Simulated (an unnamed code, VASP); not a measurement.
One calculation of BiB, two programs

File POSCAR:

```
BiB
1.0
    4.1609172379      0.0000000000      0.0000000000
   -2.0804586190      3.6034600310      0.0000000000
    0.0000000000      0.0000000000      5.5892505331
B Bi
2 2
Direct
    0.3333333333      0.6666666667      0.2500000000
    0.6666666667      0.3333333333      0.7500000000
    0.6666666667      0.3333333333      0.2500000000
    0.3333333333      0.6666666667      0.7500000000
```

File INCAR.step1:

```
SYSTEM = BiB
  PREC = Accurate
  ENCUT = 520
  ISMEAR = -1
  SIGMA = 0.02
  LREAL = .FALSE.
  LASPH = .TRUE.
  NELM = 80
  NBANDS = 26
  GGA = PE
  ALGO = Normal
  EDIFF = 1E-4
  LWAVE = .TRUE.
  LCHARG = .FALSE.
```

INCAR.step2

```
SYSTEM = BiB
  PREC = Accurate
  ENCUT = 520
  EDIFF = 1E-7
  ISMEAR = -1
  SIGMA = 0.02
  LREAL = .FALSE.
  LASPH = .TRUE.
  NELM = 80
  ALGO = Normal
  ISIF = 2
  LWAVE = .FALSE.
  LCHARG = .TRUE.
  METAGGA = R2SCAN
  LMIXTAU = .TRUE.
  LELF = .TRUE.
  LVHAR = .TRUE.
  NBANDS = 26
  ISTART = 1
```

File KPOINTS:

```
regular mesh
0
G
  12 12 6
  0 0 0
```

Input for the unnamed code:

```yaml
crystal:
  lattice:
    - [4.1609172379, 0.0, 0.0]
    - [-2.080458619, 3.603460031, 0.0]
    - [0.0, 0.0, 5.5892505331]
  atoms:
    - { symbol: B, position: [0.3333333333, 0.6666666667, 0.25] }
    - { symbol: B, position: [0.6666666667, 0.3333333333, 0.75] }
    - { symbol: Bi, position: [0.6666666667, 0.3333333333, 0.25] }
    - { symbol: Bi, position: [0.3333333333, 0.6666666667, 0.75] }
kpoints:
  mp_grid: { grid: [12, 12, 6] }
  band_path:
    path:
      - [0.0, 0.0, 0.0]
      - [0.5, 0.0, 0.0]
      - [0.3333333333, 0.3333333333, 0.0]
      - [0.0, 0.0, 0.5]
      - [0.5, 0.0, 0.5]
      - [0.3333333333, 0.3333333333, 0.5]
      - [0.0, 0.0, 0.45]
      - [0.0, 0.0, 0.1666666667]
    npoints: 1
hamiltonian:
  xc: r2scan
scf:
  occupations: { method: fermi_dirac, width: 0.02 }
  n_extra_bands: 5
output:
  forces: true
  stress: true
  eigenvalues: true
  write_density: true
  write_potential: true
  elf: true
  volumetric_format: npy
```

Alike in both runs: task single point; functional r2SCAN; k mesh 12 × 12 × 6; occupations fermi-dirac, width 0.02 eV; no spin polarisation.

```csv
,VASP,unnamed code
version,VASP 6.6.1,unnamed code
potentials or method,"VASP PAW PBE potentials, release 64 (B, Bi_d)","plane waves, PAW"
plane-wave cutoff (eV),520,500
valence electrons in the cell,36,36
```

```csv
,VASP,unnamed code,unnamed code less VASP
pressure (GPa),0.3,0.2,-0.01
"traceless stress, the component that is largest in VASP (GPa)",-1.54,-1.61,-0.068
```

VASP's potentials were made for PBE, not for r2SCAN.

Neither program's run includes spin-orbit coupling.

Cost of the runs:

- unnamed code: 16 s of wall time on 2 threads of an Intel Xeon at 2.7 GHz, started by `dft run input.yaml --threads 2 --pin off --max-ram 2211MiB --backend cpu --events-out ev --progress --plain --runs-dir out`.

Each run was timed once on a shared host, so it is rough. A time includes anything else that the run computed. The unnamed code was a development build.
